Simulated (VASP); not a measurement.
# MgS (Fm-3m) in VASP: a series of runs

Runs on MgS. Level: LDA. Tasks: elastic constants.

All numbers are computed with VASP 6.6.1; they aren't measurements. Logs are shortened: lines on timing, memory, paths and dates and some standing lists are left out, and cuts for length are marked.

### 1 The cell of the first run

Symmetry: Fm-3m, No. 225, cubic system. The conventional cell has a = 4.901 Å, b = 4.901 Å, c = 4.901 Å, α = 90.00°, β = 90.00°, γ = 90.00°. Mg (site symmetry m-3m) has 6 S at 2.45 Å within 3.2 Å. Within 3.2 Å of S (site symmetry m-3m) lie 6 Mg at 2.45 Å.

### 2 Elastic constants, LDA

File INCAR:

```
  PREC = Accurate
  ENCUT = 600
  EDIFF = 1E-8
  ISMEAR = 0
  SIGMA = 0.01
  LREAL = False
  LASPH = True
  NELM = 60
  ALGO = Normal
  ISIF = 3
  LWAVE = False
  LCHARG = True
  NBANDS = 11
  IBRION = 6
  NFREE = 2
  POTIM = 0.015
  NSW = 1
```

File KPOINTS:

```
regular mesh
0
Gamma
  8 8 8
```

File POSCAR:

```
MgS
1.0
    0.0000000000      2.4505819593      2.4505819593
    2.4505819593      0.0000000000      2.4505819593
    2.4505819593      2.4505819593      0.0000000000
Mg S
1 1
Direct
    0.0000000000      0.0000000000      0.0000000000
    0.5000000000      0.5000000000      0.5000000000
```

Potentials or basis: VASP PAW LDA potentials, release 64 (Mg, S).

On the command line:

```sh
$ cat potpaw_LDA.64/Mg/POTCAR potpaw_LDA.64/S/POTCAR > POTCAR
$ mpirun -np 1 vasp_std > vasp.out
```

OUTCAR:

```text
PREC = Accurate
   ENCUT = 600
   EDIFF = 1E-8
   ISMEAR = 0
   LREAL = False
   LASPH = True
   NELM = 60
   ISIF = 3
   IBRION = 6
   NFREE = 2
   POTIM = 0.015
   NSW = 1

 ion  position               nearest neighbor table
   1  0.000  0.000  0.000-   2 2.45   2 2.45   2 2.45   2 2.45   2 2.45   2 2.45
   2  0.500  0.500  0.500-   1 2.45   1 2.45   1 2.45   1 2.45   1 2.45   1 2.45

  LATTYP: Found a face centered cubic cell.
 ALAT       =     4.9011639186

  Lattice vectors:

 A1 = (   0.0000000000,   2.4505819593,   2.4505819593)
 A2 = (   2.4505819593,   0.0000000000,   2.4505819593)
 A3 = (   2.4505819593,   2.4505819593,   0.0000000000)

Analysis of symmetry for initial positions (statically):
=====================================================================
 Subroutine PRICEL returns:
 Original cell was already a primitive cell.

 Routine SETGRP: Setting up the symmetry group for a
 face centered cubic supercell.

 Subroutine GETGRP returns: Found 48 space group operations
 (whereof 48 operations were pure point group operations)
 out of a pool of 48 trial point group operations.

The static configuration has the point symmetry O_h .

Analysis of symmetry for dynamics (positions and initial velocities):
=====================================================================
 Subroutine PRICEL returns:
 Original cell was already a primitive cell.

 Routine SETGRP: Setting up the symmetry group for a
 face centered cubic supercell.

 Subroutine GETGRP returns: Found 48 space group operations
 (whereof 48 operations were pure point group operations)
 out of a pool of 48 trial point group operations.

The dynamic configuration has the point symmetry O_h .

 Subroutine INISYM returns: Found 48 space group operations
 (whereof 48 operations are pure point group operations),
 and found     1 'primitive' translations

[... 671 lines left out ...]
      6      11.6603      0.00000
      7      14.1887      0.00000
      8      15.4945      0.00000
      9      18.2508      0.00000
     10      20.0864      0.00000
     11      21.8274      0.00000

 [... further k-points ...]

------------------------ aborting loop because EDIFF is reached ----------------------------------------

  FORCE on cell =-STRESS in cart. coord.  units (eV):
  Direction    XX          YY          ZZ          XY          YZ          ZX
  --------------------------------------------------------------------------------------
  -------------------------------------------------------------------------------------
  Total        2.6595562      2.6496188      2.6496188      0.0000000      0.0000000     -0.0000000
  in kB      144.7711602    144.2302254    144.2302254      0.0000000      0.0000000     -0.0000000
  external PRESSURE =     144.4105370 kB  Pullay stress =       0.0000000 kB
[... 17 lines left out ...]
  FREE ENERGIE OF THE ION-ELECTRON SYSTEM (eV)
  ---------------------------------------------------
  free  energy   TOTEN  =        -9.4275342772 eV

  energy  without entropy=       -9.4275342772  energy(sigma->0) =       -9.42753428

 INTERNAL STRAIN TENSORS FROM STRAINED CELLS
 ============================================

 INTERNAL STRAIN TENSOR FOR ION    1 for displacements in x,y,z  (eV/Angst):
          X           Y           Z          XY          YZ          ZX
  --------------------------------------------------------------------------------
  x     0.00000    -0.00000    -0.00000    -0.00000    -0.00000    -0.00000
  y     0.00000    -0.00000     0.00000     0.00000    -0.00000    -0.00000
  z    -0.00000     0.00000    -0.00000     0.00000     0.00000     0.00000

 INTERNAL STRAIN TENSORS FROM DISPLACED ATOMS
 ============================================

 INTERNAL STRAIN TENSOR FOR ION    1 for displacements in x,y,z  (eV/Angst):
          X           Y           Z          XY          YZ          ZX
  --------------------------------------------------------------------------------
  x     0.00000     0.00000     0.00000     0.00000     0.00000     0.00000
  y     0.00000     0.00000     0.00000     0.00000     0.00000     0.00000
  z     0.00000     0.00000     0.00000     0.00000     0.00000     0.00000

 INTERNAL STRAIN TENSOR FOR ION    2 for displacements in x,y,z  (eV/Angst):
          X           Y           Z          XY          YZ          ZX
  --------------------------------------------------------------------------------
  x     0.00000     0.00000     0.00000     0.00000     0.00000     0.00000
  y     0.00000     0.00000     0.00000     0.00000     0.00000     0.00000
  z     0.00000     0.00000     0.00000     0.00000     0.00000     0.00000

 Eigenvectors and eigenvalues of the dynamical matrix
 ----------------------------------------------------

   1 f  =   10.475270 THz    65.818065 2PiTHz  349.417411 cm-1    43.322218 meV
             X         Y         Z           dx          dy          dz
      0.000000  0.000000  0.000000    -0.295395   -0.694022    0.000000
      2.450582  2.450582  2.450582     0.257130    0.604119    0.000000
[... 21 lines left out ...]
   6 f/i=    0.000915 THz     0.005750 2PiTHz    0.030527 cm-1     0.003785 meV
             X         Y         Z           dx          dy          dz
      0.000000  0.000000  0.000000     0.056090    0.095039    0.647222
      2.450582  2.450582  2.450582     0.064437    0.109182    0.743540

--------------------------------------------------------------------------------------------------------

 ELASTIC MODULI CONTR FROM IONIC RELAXATION (kBar)
 Direction    XX          YY          ZZ          XY          YZ          ZX
 --------------------------------------------------------------------------------
 XX           0.0000      0.0000      0.0000      0.0000      0.0000      0.0000
 YY           0.0000      0.0000      0.0000      0.0000      0.0000      0.0000
 ZZ           0.0000      0.0000      0.0000      0.0000      0.0000      0.0000
 XY           0.0000      0.0000      0.0000      0.0000      0.0000      0.0000
 YZ           0.0000      0.0000      0.0000      0.0000      0.0000      0.0000
 ZX           0.0000      0.0000      0.0000      0.0000      0.0000      0.0000
 --------------------------------------------------------------------------------

 TOTAL ELASTIC MODULI (kBar)
 Direction    XX          YY          ZZ          XY          YZ          ZX
 --------------------------------------------------------------------------------
 XX        2829.3949    487.5939    487.5939      0.0000      0.0000     -0.0000
 YY         487.5939   2829.3949    487.5939      0.0000     -0.0000     -0.0000
 ZZ         487.5939    487.5939   2829.3949      0.0000      0.0000     -0.0000
 XY           0.0000      0.0000      0.0000    651.6885     -0.0000      0.0000
 YZ           0.0000     -0.0000      0.0000     -0.0000    651.6885     -0.0000
 ZX          -0.0000     -0.0000     -0.0000      0.0000     -0.0000    651.6885
 --------------------------------------------------------------------------------
```

stdout:

```text
POSCAR found type information on POSCAR MgS
 POSCAR found :  2 types and       2 ions
 scaLAPACK will be used
 LDA part: xc-table for (Slater(with rela. corr.)+CA(PZ))
 , standard interpolation
 POSCAR, INCAR and KPOINTS ok, starting setup
 FFT: planning ... GRIDC
 FFT: planning ... GRID_SOFT
 FFT: planning ... GRID
 WAVECAR not read
 entering main loop
 Found     2 degrees of freedom:
 Adding 6 more for cell shape distortion
 Finite differences POTIM= 0.01500 DOF=   8
 bond charge predicted
 Finite differences progress:
 bond charge predicted
 Finite differences progress:
 bond charge predicted
 Finite differences progress:
 bond charge predicted
 Finite differences progress:
 bond charge predicted
 Finite differences progress:
 bond charge predicted
 Finite differences progress:
 bond charge predicted
 Finite differences progress:
 bond charge predicted
 Finite differences progress:
 bond charge predicted
 Finite differences progress:
 bond charge predicted
 Finite differences progress:
 bond charge predicted
 Finite differences progress:
 bond charge predicted
 Finite differences progress:
 bond charge predicted
 Finite differences progress:
 bond charge predicted
 Finite differences progress:
 bond charge predicted
 Finite differences progress:
 bond charge predicted
 Finite differences progress:
```

It took 3.1 min on 1 thread of Intel Xeon 6975P-C (Granite Rapids), shared host; peak memory 0.24 GiB.

What came out:

- Elastic constants C11, C12, C44: 297, 63, 65 GPa
- Voigt bulk modulus: 141 GPa
- Highest phonon frequency at Γ, LO-TO splitting left out: 349 cm⁻¹

Phonon frequencies in cm⁻¹ (negative: imaginary):
| q point | frequencies |
| --- | --- |
| (0.000, 0.000, 0.000) | 0 0 0 349 349 349 |

Elastic tensor in Voigt notation (GPa, in the Cartesian axes of the cell as first typed):
```
297  63  63   0   0   0
 63 297  63   0   0   0
 63  63 297   0   0   0
  0   0   0  65   0   0
  0   0   0   0  65   0
  0   0   0   0   0  65
```

Clamped-ion elastic tensor (GPa):
```
297  63  63   0   0   0
 63 297  63   0   0   0
 63  63 297   0   0   0
  0   0   0  65   0   0
  0   0   0   0  65   0
  0   0   0   0   0  65
```

Note on the elastic constants: the cell is under a pressure of 14.4 GPa, the mean of the first three numbers on the first "in kB" line of OUTCAR. That line isn't among those quoted here. VASP's IBRION = 6 tables leave the pressure out of the nine constants of the upper-left block (C11, C12, …, C33). This is a convention, and it matters only for a stressed cell: the moduli and the test of stability need the slopes of stress against strain, which include it. So 14.4 GPa was added to those nine, and the others, such as C44, are unchanged. That makes C11 297 GPa in place of 283, and the Voigt bulk modulus 141 GPa in place of 127. The table in the OUTCAR excerpt is as VASP printed it.

Caveat: the cell is under stress, which shifts elastic constants.

### 3 Elastic constants, LDA

This run uses another cell than the first one, of 15.29 Å³/atom.

File INCAR:

```
PREC = Accurate
ENCUT = 600
EDIFF = 1E-8
ISMEAR = 0
SIGMA = 0.01
LREAL = False
LASPH = True
NELM = 100
ALGO = Normal
ISIF = 3
LWAVE = False
LCHARG = False
IBRION = 6
NFREE = 2
POTIM = 0.015
NSW = 1
```

KPOINTS is that of step 2.

File POSCAR:

```
MgS
1.0
    0.0000000000      2.4819229680      2.4819229680
    2.4819229680      0.0000000000      2.4819229680
    2.4819229680      2.4819229680      0.0000000000
Mg S
1 1
Direct
    0.0000000000      0.0000000000      0.0000000000
    0.5000000000      0.5000000000      0.5000000000
```

Potentials or basis: VASP PAW LDA potentials, release 64 (Mg, S).

On the command line:

```sh
$ cat potpaw_LDA.64/Mg/POTCAR potpaw_LDA.64/S/POTCAR > POTCAR
$ mpirun -np 1 vasp_std > vasp.out
```

Wall time 2 min (1 thread of Intel Xeon 6975P-C (Granite Rapids), shared host); peak memory 0.21 GiB.

The run converged. Its results:

| Quantity | Value |
| --- | --- |
| Elastic constants C11, C12, C44 | 254, 57, 63 GPa |
| Voigt bulk modulus | 123 GPa |
| Highest phonon frequency at Γ, LO-TO splitting left out | 322 cm⁻¹ |

Phonon frequencies in cm⁻¹ (negative: imaginary):
```tsv
q point	frequencies
(0.000, 0.000, 0.000)	0 0 0 322 322 322
```

Elastic tensor in Voigt notation (GPa, in the Cartesian axes of the cell as first typed):
```
254  57  57   0   0   0
 57 254  57   0   0   0
 57  57 254   0   0   0
  0   0   0  63   0   0
  0   0   0   0  63   0
  0   0   0   0   0  63
```

Clamped-ion elastic tensor (GPa):
```
254  57  57   0   0   0
 57 254  57   0   0   0
 57  57 254   0   0   0
  0   0   0  63   0   0
  0   0   0   0  63   0
  0   0   0   0   0  63
```

Note on the elastic constants: here the cell is under a pressure of 9.4 GPa, so 9.4 GPa was added to the nine constants of the upper-left block (C11, C12, …, C33). That makes C11 254 GPa in place of 245, and the Voigt bulk modulus 123 GPa in place of 113.

Caveat: the cell is under stress, which shifts elastic constants.
